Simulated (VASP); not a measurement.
AlTlCl3:

```
Al Tl Cl
1.0
     3.38632    1.95509    5.52984
    -3.38632    1.95509    5.52984
     0.00000   -3.91019    5.52984
Al Tl Cl
2 2 6
Cartesian
  0.0000 0.0000 8.2948
  0.0000 0.0000 0.0000
  0.0000 0.0000 12.4421
  0.0000 0.0000 4.1474
  1.8896 -0.6374 9.6772
  -0.3928 1.9551 9.6772
  -1.4968 -1.3177 9.6772
  -1.8896 0.6374 6.9123
  0.3928 -1.9551 6.9123
  1.4968 1.3177 6.9123
```

| Property | Result |
| --- | --- |
| Program | VASP 6.6.1 |
| Task | relaxation of cell and atoms |
| Functional | PBE |
| Potentials or basis | VASP PAW PBE potentials, release 64 (Al, Tl_d, Cl) |
| Cutoff | 600 eV |
| k mesh | 4 × 4 × 4 |
| Occupations | gaussian, width 0.1 eV |
| Spin | no spin polarisation |

At the start: pressure 8.3 GPa; volume 21.97 Å³/atom.

Task: Where does the relaxation end?

Result: Over 11 steps the energy falls by 108.4 meV/atom and the volume is 26.38 Å³/atom (+20.1 %); space group R-3c (No. 167, to 0.1 Å) before and after.

The path:
```
step  energy change (eV)  largest force (eV/Å)  pressure (GPa)  volume (Å³)
   1              0.0000                0.2888            8.25       219.66
   2             -0.9747                0.1738            0.65       257.62
   3             -0.9866                0.1653           -0.12       263.60
   4             -0.9866                0.1667           -0.01       262.67
   5             -0.9946                0.1574            0.01       262.52
   6             -1.0155                0.1300            0.05       262.04
   7             -1.0453                0.0851            0.16       261.10
   8             -1.0689                0.0276            0.41       259.21
   9             -1.0796                0.0219           -0.19       264.26
  10             -1.0796                0.0220           -0.20       264.33
  11             -1.0843                0.0198           -0.14       263.83
```

Final structure:
```xyz
10
Lattice="3.6071 2.0826 5.8536 -3.6071 2.0826 5.8536 0.0000 -4.1651 5.8536" Properties=species:S:1:pos:R:3 pbc="T T T"
Al    0.0000    0.0000    8.7803
Al    0.0000   -4.1651    5.8536
Tl    0.0000    0.0000   13.1705
Tl    0.0000    0.0000    4.3902
Cl    1.8977   -0.8783   10.2437
Cl   -0.1882    2.0826   10.2437
Cl   -1.7094   -1.2043   10.2437
Cl   -1.8977    0.8783    7.3169
Cl    0.1882   -2.0826    7.3169
Cl    1.7094    1.2043    7.3169
```

Caveat: the volume moved by over 15 % at a fixed basis, so the end points are rough.

Cost: the PBE cell relaxation behind this (10 atoms in its input) took 14 min of wall time on one MPI rank of AMD EPYC 9R14 (Zen 4). Command: `mpirun -np 1 vasp_std > vasp.out`. The host was shared with other jobs.
